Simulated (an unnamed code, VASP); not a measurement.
## One calculation of Cs, two programs

```xyz
1
Lattice="-2.7501 2.7501 4.0972 2.7501 -2.7501 4.0972 2.7501 2.7501 -4.0972" Properties=species:S:1:pos:R:3 pbc="T T T"
Cs    0.0000    0.0000    0.0000
```

Alike in both runs: task relaxation of cell and atoms; functional LDA; k mesh 7 × 7 × 7; occupations fermi-dirac, width 0.05 eV; no spin polarisation.

```csv
,VASP,unnamed code
version,VASP 6.6.1,unnamed code
potentials or method,"VASP PAW LDA potentials, release 64 (Cs_sv)",unnamed-code PAW
plane-wave cutoff (eV),600,420
valence electrons in the cell,9,9
```

The unnamed code gave:

| Property | Result |
| --- | --- |
| gap on the k mesh at the Fermi level, each at its own relaxed structure (eV) | none |
| relaxed volume (Å³/atom) | 96.43 |
| relaxed length of the cell vector where the two differ most in proportion (Å) | 5.177 |

**Question.** Estimate VASP's values.

**Answer.** gap on the k mesh at the Fermi level, each at its own relaxed structure (eV): none; relaxed volume (Å³/atom): 96.28; relaxed length of the cell vector where the two differ most in proportion (Å): 5.156.

LDA's correlation is that of Perdew and Zunger in VASP and of Perdew and Wang (1992) in the unnamed code. A gap of «none» marks a metal or a gap that the smearing closes.

Neither program's run includes spin-orbit coupling. Noted on VASP's run: the volume moved by over 15 %. Noted on the unnamed code's run: the volume moved by over 15 %; the plane-wave basis is chosen anew once the cell has moved, so the energies of steps on either side of that aren't comparable.

Cost of the runs:

- unnamed code: 9.6 s of wall time on 2 threads of an Arm Neoverse V1, started by `dft run input.yaml --threads 2 --pin off --max-ram 5632MiB --backend cpu --events-out ev --progress --plain --runs-dir out`.

Each run was timed once on a shared host, so it is rough. The unnamed code's time covers its whole relaxation, of 6 steps. The unnamed code was a development build.
